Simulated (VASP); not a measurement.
# AgBr (Fm-3m) in VASP: settings compared, part 2 of 2

VASP 6.6.1.

## Step 5: Single point, BLYP+D4

This run uses another cell than the first one, of 25.06 Å³/atom.

The input, INCAR:

```
SYSTEM = AgBr
PREC = Accurate
ENCUT = 500
EDIFF = 1E-6
ISMEAR = -1
SIGMA = 0.05
LREAL = .FALSE.
LASPH = .TRUE.
NELM = 120
ALGO = Normal
ISIF = 2
LWAVE = .FALSE.
LCHARG = .TRUE.
GGA = B5
ALDAX = 1.0
AGGAX = 1.0
AGGAC = 1.0
ALDAC = 0.0
IVDW = 13
VDW_S6 = 1.0
VDW_S8 = 2.34076671
VDW_A1 = 0.44488865
VDW_A2 = 4.0933009
LELF = .TRUE.
LVHAR = .TRUE.
NBANDS = 16
GGA_COMPAT = .FALSE.
```

The input, KPOINTS:

```
regular mesh
0
G
  8 8 8
  0 0 0
```

The input, POSCAR:

```
AgBr
1.0
    0.0000000000      2.9264417423      2.9264417423
    2.9264417423      0.0000000000      2.9264417423
    2.9264417423      2.9264417423      0.0000000000
Ag Br
1 1
Direct
    0.0000000000      0.0000000000      0.0000000000
    0.5000000000      0.5000000000      0.5000000000
```

The run is started by

```sh
cat potpaw_PBE.64/Ag/POTCAR potpaw_PBE.64/Br/POTCAR > POTCAR
mpirun -np 1 vasp_std > vasp.out
```

Wall time 40 s (1 thread of Intel Xeon 8259CL, shared host); peak memory 0.18 GiB.

It converged, with:

| Item | Value |
| --- | --- |
| Free energy | -5.5834 eV |
| Pressure | -1.3 GPa |
| Band gap on the k mesh | 0.75 eV (least direct gap 2.45 eV) |
| Dispersion energy per atom | -0.675 eV |

Levels at points of the mesh, in eV from the valence-band top:
```tsv
k point	band 5	band 6	band 7	band 8	band 9	band 10	band 11	band 12	band 13	band 14
(0.00, 0.00, 0.00)	-2.60	-2.60	-1.70	-1.70	-1.70	0.75	10.12	10.12	10.12	11.49
(0.50, 0.00, 0.00)	-2.34	-2.34	-2.02	0.00	0.00	4.09	6.17	6.94	6.94	12.47
(0.50, 0.50, 0.00)	-2.50	-2.46	-2.25	-2.25	-2.18	1.69	7.44	8.99	10.78	10.78
```

Caveat: semilocal functionals underestimate gaps, and a narrow one can read as zero; the PAW data sets were made with another functional, which shifts forces and pressure a little. A k mesh can miss the band edges.

## Step 6: Single point, PBE+U

This run uses another cell than the first one, of 23.64 Å³/atom.

The input, INCAR:

```
SYSTEM = AgBr
PREC = Accurate
ENCUT = 500
EDIFF = 1E-6
ISMEAR = -1
SIGMA = 0.05
LREAL = .FALSE.
LASPH = .TRUE.
NELM = 200
ALGO = Normal
ISIF = 2
LWAVE = .FALSE.
LCHARG = .TRUE.
LMAXMIX = 4
LDAU = .TRUE.
LDAUTYPE = 2
LDAUL = 2 -1
LDAUU = 3.5 0
LDAUJ = 0 0
LDAUPRINT = 1
GGA = PE
LELF = .TRUE.
LVHAR = .TRUE.
NBANDS = 16
GGA_COMPAT = .FALSE.
```

KPOINTS is that of step 5.

The input, POSCAR:

```
AgBr
1.0
    0.0000000000      2.8701500000      2.8701500000
    2.8701500000      0.0000000000      2.8701500000
    2.8701500000      2.8701500000      0.0000000000
Ag Br
1 1
Direct
    0.0000000000      0.0000000000      0.0000000000
    0.5000000000      0.5000000000      0.5000000000
```

Potentials or basis: VASP PAW PBE potentials, release 64 (Ag, Br).

The run is started by

```sh
cat potpaw_PBE.64/Ag/POTCAR potpaw_PBE.64/Br/POTCAR > POTCAR
mpirun -np 1 vasp_std > vasp.out
```

OUTCAR:

```text
SYSTEM = AgBr
   PREC = Accurate
   ENCUT = 500
   EDIFF = 1E-6
   ISMEAR = -1
   LREAL = .FALSE.
   LASPH = .TRUE.
   NELM = 200
   ISIF = 2
   GGA = PE

 ion  position               nearest neighbor table
   1  0.000  0.000  0.000-   2 2.87   2 2.87   2 2.87   2 2.87   2 2.87   2 2.87
   2  0.500  0.500  0.500-   1 2.87   1 2.87   1 2.87   1 2.87   1 2.87   1 2.87

  LATTYP: Found a face centered cubic cell.
 ALAT       =     5.7403000000

  Lattice vectors:

 A1 = (   0.0000000000,   2.8701500000,   2.8701500000)
 A2 = (   2.8701500000,   0.0000000000,   2.8701500000)
 A3 = (   2.8701500000,   2.8701500000,   0.0000000000)

Analysis of symmetry for initial positions (statically):
=====================================================================
 Subroutine PRICEL returns:
 Original cell was already a primitive cell.

 Routine SETGRP: Setting up the symmetry group for a
 face centered cubic supercell.

 Subroutine GETGRP returns: Found 48 space group operations
 (whereof 48 operations were pure point group operations)
 out of a pool of 48 trial point group operations.

The static configuration has the point symmetry O_h .

Analysis of symmetry for dynamics (positions and initial velocities):
=====================================================================
 Subroutine PRICEL returns:
 Original cell was already a primitive cell.

 Routine SETGRP: Setting up the symmetry group for a
 face centered cubic supercell.

 Subroutine GETGRP returns: Found 48 space group operations
 (whereof 48 operations were pure point group operations)
 out of a pool of 48 trial point group operations.

The dynamic configuration has the point symmetry O_h .

 Subroutine INISYM returns: Found 48 space group operations
 (whereof 48 operations are pure point group operations),
 and found     1 'primitive' translations

----------------------------------------------------------------------------------------

                                     Primitive cell

  volume of cell :      47.2872

  direct lattice vectors                    reciprocal lattice vectors
     0.000000000  2.870150000  2.870150000    -0.174206923  0.174206923  0.174206923
     2.870150000  0.000000000  2.870150000     0.174206923 -0.174206923  0.174206923
     2.870150000  2.870150000  0.000000000     0.174206923  0.174206923 -0.174206923

  length of vectors
     4.059005056  4.059005056  4.059005056     0.301735242  0.301735242  0.301735242

  position of ions in fractional coordinates (direct lattice)
     0.000000000  0.000000000  0.000000000
     0.500000000  0.500000000  0.500000000

  ion indices of the primitive-cell ions
   primitive index   ion index
                 1           1
                 2           2

----------------------------------------------------------------------------------------

[... 85 lines left out ...]
   EFERMI_NEDOS =   21; number of points for ismear=-14 and -15
   IALGO  =     38    algorithm
   IMIX   =      4    mixing-type and parameters
     AMIX     =   0.40;   BMIX     =  1.00
     AMIX_MAG =   1.60;   BMIX_MAG =  1.00
  volume/ion in A,a.u.               =      23.64       159.55
  Fermi-wavevector in a.u.,A,eV,Ry     =   1.186454  2.242074 19.152570  1.407674
  Thomas-Fermi vector in A             =   2.322627
   LORBIT       =      0    0 simple, 1 ext, 2 COOP (PROOUT), +10 PAW based schemes
 LDA+U is selected, type is set to LDAUTYPE =  2
   angular momentum for each species LDAUL =     2   -1
   U (eV)           for each species LDAUU =   3.5  0.0
   J (eV)           for each species LDAUJ =   0.0  0.0
   GGA     = PE    functional components
   LHFCALC =     F    Hartree Fock is set to
   AEXX    =    0.0000 exact exchange contribution
   IVDW    =     0    specifies the selected vdW correction
   LEPSILON=     F    determine dielectric tensor
   LRPA    =     F    only Hartree local field effects (RPA)
 non-spin polarized calculation
  energy-cutoff  :      500.00
  volume of cell :       47.29
 maximum number of plane-waves:      1243
 NGX is ok and might be reduce to    30

atom =   1  type =  1  l = 2

 onsite density matrix

spin component  1

  0.9469  0.0000  0.0000  0.0000 -0.0000
  0.0000  0.9469  0.0000  0.0000 -0.0000
  0.0000  0.0000  0.9617  0.0000 -0.0000
  0.0000  0.0000  0.0000  0.9469  0.0000
 -0.0000 -0.0000 -0.0000  0.0000  0.9617

spin component  2

  0.9469  0.0000  0.0000  0.0000 -0.0000
  0.0000  0.9469  0.0000  0.0000 -0.0000
  0.0000  0.0000  0.9617  0.0000 -0.0000
  0.0000  0.0000  0.0000  0.9469  0.0000
 -0.0000 -0.0000 -0.0000  0.0000  0.9617

 occupancies and eigenvectors

  o =  0.9469  v =  1.0000  0.0000  0.0000  0.0000  0.0000  0.0000  0.0000  0.0000  0.0000  0.0000      0.0000  0.0000  0.0000  0.0000  0.0000  0.0000  0.0000  0.0000  0.0000  0.0000
  o =  0.9469  v =  0.0000  0.0000  0.0000  0.0000  0.0000  1.0000  0.0000  0.0000  0.0000  0.0000      0.0000  0.0000  0.0000  0.0000  0.0000  0.0000  0.0000  0.0000  0.0000  0.0000
  o =  0.9469  v =  0.0000 -0.0620 -0.0000  0.9981 -0.0000  0.0000  0.0000  0.0000  0.0000  0.0000      0.0000  0.0000  0.0000  0.0000  0.0000  0.0000  0.0000  0.0000  0.0000  0.0000
  o =  0.9469  v =  0.0000  0.0000  0.0000  0.0000  0.0000  0.0000 -0.0620 -0.0000  0.9981 -0.0000      0.0000  0.0000  0.0000  0.0000  0.0000  0.0000  0.0000  0.0000  0.0000  0.0000
  o =  0.9469  v =  0.0000 -0.9981 -0.0000 -0.0620 -0.0000  0.0000  0.0000  0.0000  0.0000  0.0000      0.0000  0.0000  0.0000  0.0000  0.0000  0.0000  0.0000  0.0000  0.0000  0.0000
  o =  0.9469  v =  0.0000  0.0000  0.0000  0.0000  0.0000  0.0000 -0.9981 -0.0000 -0.0620 -0.0000      0.0000  0.0000  0.0000  0.0000  0.0000  0.0000  0.0000  0.0000  0.0000  0.0000
  o =  0.9617  v =  0.0000  0.0000  0.0000  0.0000  0.0000  0.0000 -0.0000  0.0063  0.0000  1.0000      0.0000  0.0000  0.0000  0.0000  0.0000  0.0000  0.0000  0.0000  0.0000  0.0000
  o =  0.9617  v =  0.0000 -0.0000  0.0063  0.0000  1.0000  0.0000  0.0000  0.0000  0.0000  0.0000      0.0000  0.0000  0.0000  0.0000  0.0000  0.0000  0.0000  0.0000  0.0000  0.0000
  o =  0.9617  v =  0.0000  0.0000  0.0000  0.0000  0.0000  0.0000 -0.0000  1.0000 -0.0000 -0.0063      0.0000  0.0000  0.0000  0.0000  0.0000  0.0000  0.0000  0.0000  0.0000  0.0000
  o =  0.9617  v =  0.0000 -0.0000  1.0000 -0.0000 -0.0063  0.0000  0.0000  0.0000  0.0000  0.0000      0.0000  0.0000  0.0000  0.0000  0.0000  0.0000  0.0000  0.0000  0.0000  0.0000

 number of electron      18.0000002 magnetization

 Free energy of the ion-electron system (eV)
  ---------------------------------------------------
  ext. energy  EPLUGINS =         0.00000000
  ---------------------------------------------------
  free energy    TOTEN  =        -4.08227570 eV

  energy without entropy =       -4.08227563  energy(sigma->0) =       -4.08227567

 E-fermi :   3.8060     XC(G=0):  -9.8120

 val. band max:        3.0933068726   @ k =   0.5000   0.0000   0.0000
 cond. band min:       4.3698954194   @ k =   0.0000   0.0000   0.0000
 fundamental gap:      1.2765885468
 Fermi energy:         3.8059870276

 k-point     1 :       0.0000    0.0000    0.0000
  band No.  band energies     occupation
      1     -11.4863      2.00000
      2      -0.3992      2.00000
      3      -0.3992      2.00000
      4      -0.3387      2.00000
      5      -0.3387      2.00000
      6      -0.3387      2.00000
[... 433 lines left out ...]
      3      -1.1810      2.00000
      4      -1.1256      2.00000
      5      -0.1190      2.00000
      6      -0.0651      2.00000
[... 8 lines left out ...]
     15      16.1821      0.00000
     16      17.9015      0.00000

 [... further k-points ...]

------------------------ aborting loop because EDIFF is reached ----------------------------------------

  FORCE on cell =-STRESS in cart. coord.  units (eV):
  Direction    XX          YY          ZZ          XY          YZ          ZX
  --------------------------------------------------------------------------------------
  -------------------------------------------------------------------------------------
  Total        0.6466916      0.6466916      0.6466916     -0.0000000     -0.0000000      0.0000000
  in kB       21.9110932     21.9110932     21.9110932     -0.0000000     -0.0000000      0.0000000
  external PRESSURE =      21.9110932 kB  Pullay stress =       0.0000000 kB

 VOLUME and BASIS-vectors are now :
 -----------------------------------------------------------------------------
  energy-cutoff  :      500.00
  volume of cell :       47.29
      direct lattice vectors                 reciprocal lattice vectors
     0.000000000  2.870150000  2.870150000    -0.174206923  0.174206923  0.174206923
     2.870150000  0.000000000  2.870150000     0.174206923 -0.174206923  0.174206923
     2.870150000  2.870150000  0.000000000     0.174206923  0.174206923 -0.174206923

 POSITION                                       TOTAL-FORCE (eV/Angst)
 -----------------------------------------------------------------------------------
      0.00000      0.00000      0.00000         0.000000      0.000000     -0.000000
      2.87015      2.87015      2.87015        -0.000000     -0.000000      0.000000
 -----------------------------------------------------------------------------------
    total drift:                               -0.000000      0.000000      0.000000

  FREE ENERGIE OF THE ION-ELECTRON SYSTEM (eV)
  ---------------------------------------------------
  free  energy   TOTEN  =        -4.0822757023 eV

  energy  without entropy=       -4.0822756322  energy(sigma->0) =       -4.08227567
```

Wall time 36 s (1 thread of Intel Xeon 8259CL, shared host); peak memory 0.18 GiB.

Results:

| Quantity | Value |
| --- | --- |
| Free energy | -4.0823 eV |
| Pressure | 2.2 GPa |
| Band gap on the k mesh | 1.28 eV (least direct gap 2.71 eV) |

Eigenvalues of the final occupation matrices:
```
    site  spin  trace               eigenvalues
site 1 d     1   4.76  0.95 0.95 0.95 0.96 0.96
site 1 d     2   4.76  0.95 0.95 0.95 0.96 0.96
```

## Step 7: Overview

```tsv
level	U	cell	gap on the mesh (eV)	pressure (GPa)
PBEsol+D4	-	a = 4.112 Å, angles 60.0°, 2 atoms	0.52	-4.5
BLYP+D4	-	a = 4.112 Å, angles 60.0°, 2 atoms	0.75	-0.6
PBEsol+D4	-	a = 4.139 Å, angles 60.0°, 2 atoms	0.52	-5.0
BLYP+D4	-	a = 4.139 Å, angles 60.0°, 2 atoms	0.75	-1.3
PBE+U	Ag d U = 3.5 eV	a = 4.059 Å, angles 60.0°, 2 atoms	1.28	2.2
```

Alike in all rows: task single point; potentials or basis VASP PAW PBE potentials, release 64 (Ag, Br); no spin polarisation; k mesh 8 × 8 × 8; cutoff (eV) 500; smearing fermi-dirac 0.05 eV.

Caveats: semilocal functionals underestimate gaps, and a narrow one can read as zero (at least some runs); the PAW data sets were made with another functional, which shifts forces and pressure a little (at least some runs); the cell stands under tension (at least some runs).

Absolute energies hang on the potentials; compare differences alone.
